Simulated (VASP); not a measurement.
Set up this calculation in VASP 6.6.1, as the native input.

* Task: single point
* Functional: PBEsol
* Potentials or basis: VASP PAW PBE potentials, release 64 (Ti_sv, Au)
* Cutoff: 400 eV
* k mesh: 12 × 12 × 2
* Occupations: gaussian, width 0.1 eV
* Spin: no spin polarisation
* Dipole correction: no
* Further INCAR settings: ALGO = Normal; EDIFF = 1e-06; NBANDS = 56

The structure of TiAu lies in POSCAR:

```
TiAu
1.0
    2.8679136055      0.0000000000      0.0000000000
   -1.4339568027      2.4836860382      0.0000000000
   11.6687876437      6.7369776872     18.8425093816
Ti Au
4 4
Direct
    0.5227106991      0.2613553496      0.0265357437
    0.5151907861      0.2575953930      0.1508101493
    0.5076708731      0.2538354365      0.2750845549
    0.5001509600      0.2500754800      0.3993589605
    0.5001509600      0.2500754800      0.5243589605
    0.5076708731      0.2538354365      0.6500845549
    0.5151907861      0.2575953930      0.7758101493
    0.5227106991      0.2613553496      0.9015357437
```

These files were run (other wordings do the same):

INCAR

```
PREC = Accurate ; ENCUT = 400
EDIFF = 1E-6 ; ISMEAR = 0
SIGMA = 0.1 ; LREAL = False
LASPH = True ; NELM = 120
ALGO = Normal ; ISIF = 2
LWAVE = False ; LCHARG = True
GGA = PS ; LELF = True
LVHAR = True ; NBANDS = 56
GGA_COMPAT = False
```

KPOINTS

```
regular mesh
0
Gamma
  12 12 2
```

Potentials or basis: VASP PAW PBE potentials, release 64 (Ti_sv, Au).

Launch:

```bash
$ cat potpaw_PBE.64/Ti_sv/POTCAR potpaw_PBE.64/Au/POTCAR > POTCAR
$ mpirun -np 1 vasp_std > vasp.out
```

Results of the run:

The pressure is -0.5 GPa, the largest force is 0.764 eV/Å and the band gap on the k mesh is zero (bands 46 and 47 overlap by 0.73 eV).

Caveat: the PAW data sets were made with another functional, which shifts forces and pressure a little; spin-orbit coupling is left out, which moves the levels of the heavy elements.

Run time: 19 min on 1 thread of Oxide Virtual Turin-like Processor, with other jobs on the host, peak memory 0.44 GiB.
